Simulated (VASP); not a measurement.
SnO:

```
Sn O
1.0
     3.80200    0.00000    0.00000
     0.00000    3.80200    0.00000
     0.00000    0.00000    4.83600
Sn O
2 2
Direct
  0.00000 0.50000 0.23850
  0.50000 0.00000 0.76150
  0.00000 0.00000 0.00000
  0.50000 0.50000 0.00000
```

- Program: VASP 6.6.1
- Task: relaxation of cell and atoms
- Functional: PBE
- Potentials or basis: VASP PAW PBE potentials, release 64 (Sn_d, O_h)
- Cutoff: 1340 eV
- k mesh: 4 × 4 × 4
- Occupations: gaussian, width 0.1 eV
- Spin: no spin polarisation

At the start: pressure 4.3 GPa; volume 17.48 Å³/atom.

How do energy, volume and symmetry change on relaxing?

Over 9 steps the energy falls by 12.4 meV/atom and the volume is 18.73 Å³/atom (+7.2 %); space group P4/nmm (No. 129, to 0.1 Å) before and after.

The path:
| step | energy change (eV) | largest force (eV/Å) | pressure (GPa) | volume (Å³) |
| --- | --- | --- | --- | --- |
| 1 | 0.0000 | 0.4810 | 4.29 | 69.91 |
| 2 | -0.0054 | 0.8028 | -2.95 | 74.75 |
| 3 | -0.0376 | 0.2188 | 0.26 | 72.35 |
| 4 | -0.0376 | 0.2057 | 0.35 | 72.30 |
| 5 | -0.0417 | 0.1447 | 0.27 | 72.78 |
| 6 | -0.0445 | 0.0378 | 0.15 | 73.49 |
| 7 | -0.0445 | 0.0218 | 0.09 | 73.59 |
| 8 | -0.0462 | 0.0179 | 0.05 | 73.92 |
| 9 | -0.0496 | 0.0051 | -0.06 | 74.91 |

Final structure:
```
CELL_PARAMETERS angstrom
3.87708 0.00000 0.00000
0.00000 3.87708 0.00000
0.00000 0.00000 4.98362
ATOMIC_POSITIONS crystal
Sn 0.00000 0.50000 0.23234
Sn 0.50000 0.00000 0.76766
O 0.00000 0.00000 0.00000
O 0.50000 0.50000 0.00000
```

Cost: the PBE cell relaxation behind this (4 atoms in its input) needed 6.9 min of wall time on one MPI rank of AMD EPYC 9R45 (Zen 5). Command: `mpirun -np 1 vasp_std > vasp.out`. The host was shared with other jobs.
